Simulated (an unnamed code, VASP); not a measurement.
# Two plane-wave programs on C

The input POSCAR:

```
C
1.0
    0.0000000000      2.1270000000      3.3480000000
    1.2280000000      0.0000000000      3.3480000000
    1.2280000000      2.1270000000      0.0000000000
C
2
Direct
    0.1500772482      0.6707112823     -0.0162031949
    0.8333300000      0.1666700000      0.8333300000
```

The input INCAR.step1:

```
SYSTEM = C
ALGO     = Normal         ! electronic algorithm
EDIFF    = 1E-4           ! SCF threshold, eV
ENCUT    = 520            ! plane-wave cutoff, eV
GGA      = PE             ! functional
ISMEAR   = 0              ! smearing method
LASPH    = .TRUE.         ! aspherical terms in the spheres
LCHARG   = .FALSE.        ! write CHGCAR
LREAL    = .FALSE.        ! projectors in reciprocal space
LWAVE    = .TRUE.         ! write WAVECAR
NBANDS   = 11             ! bands
NELM     = 80             ! most SCF steps
PREC     = Accurate       ! precision mode
SIGMA    = 0.05           ! smearing width, eV
```

Contents of INCAR.step2:

```
SYSTEM = C
ALGO     = Normal         ! electronic algorithm
EDIFF    = 1E-6           ! SCF threshold, eV
ENCUT    = 520            ! plane-wave cutoff, eV
ISIF     = 2              ! what is computed and relaxed
ISMEAR   = 0              ! smearing method
ISTART   = 1            
LASPH    = .TRUE.         ! aspherical terms in the spheres
LCHARG   = .FALSE.        ! write CHGCAR
LMIXTAU  = .TRUE.       
LREAL    = .FALSE.        ! projectors in reciprocal space
LWAVE    = .FALSE.        ! write WAVECAR
METAGGA  = R2SCAN         ! meta-GGA
NBANDS   = 11             ! bands
NELM     = 80             ! most SCF steps
PREC     = Accurate       ! precision mode
SIGMA    = 0.05           ! smearing width, eV
```

KPOINTS

```
k-points
0
G
  14 14 14
  0 0 0
```

Input for the unnamed code:

```yaml
crystal:
  lattice:
    - [0.0, 2.127, 3.348]
    - [1.228, 0.0, 3.348]
    - [1.228, 2.127, 0.0]
  atoms:
    - { symbol: C, position: [0.1500772482, 0.6707112823, -0.0162031949] }
    - { symbol: C, position: [0.83333, 0.16667, 0.83333] }
basis:
  ecutwfc: 500
kpoints:
  mp_grid: { grid: [14, 14, 14] }
hamiltonian:
  xc: r2scan
scf:
  occupations: { method: gaussian, width: 0.05 }
output:
  forces: true
  stress: true
  eigenvalues: true
```

Alike in both runs: task single point; functional r2SCAN; k mesh 14 × 14 × 14; occupations gaussian, width 0.05 eV; no spin polarisation.

```csv
,VASP,unnamed code
version,VASP 6.6.1,unnamed code
potentials or method,"VASP PAW PBE potentials, release 64 (C)","scalar-relativistic, plane waves, PAW"
plane-wave cutoff (eV),520,500
valence electrons in the cell,8,8
```

```tsv
	VASP	unnamed code	unnamed code less VASP
gap on the k mesh at the Fermi level (eV)	none	none	-
rms of the force components (eV/Å)	5.500	5.436	-0.0637
```

VASP's potentials were made for PBE, not for r2SCAN. Atom by atom the forces differ by 0.085 eV/Å (rms over components). A gap of «none» marks a metal or a gap that the smearing closes. The functional is the same, so the differences come from potentials, cutoffs and numerics.

Cost of the runs:

- unnamed code: 73 s of wall time on 1 thread of an Intel Xeon at 2.5 GHz (Skylake/Cascade Lake), started by `dft run input.yaml --threads 1 --pin off --max-ram 2560MiB --backend cpu --events-out ev --progress --plain --runs-dir out`.

Each run was timed once on a host shared with other jobs, which can slow it. A run may also have computed things that aren't shown. The unnamed code was a development build. These times show the scale of the cost.
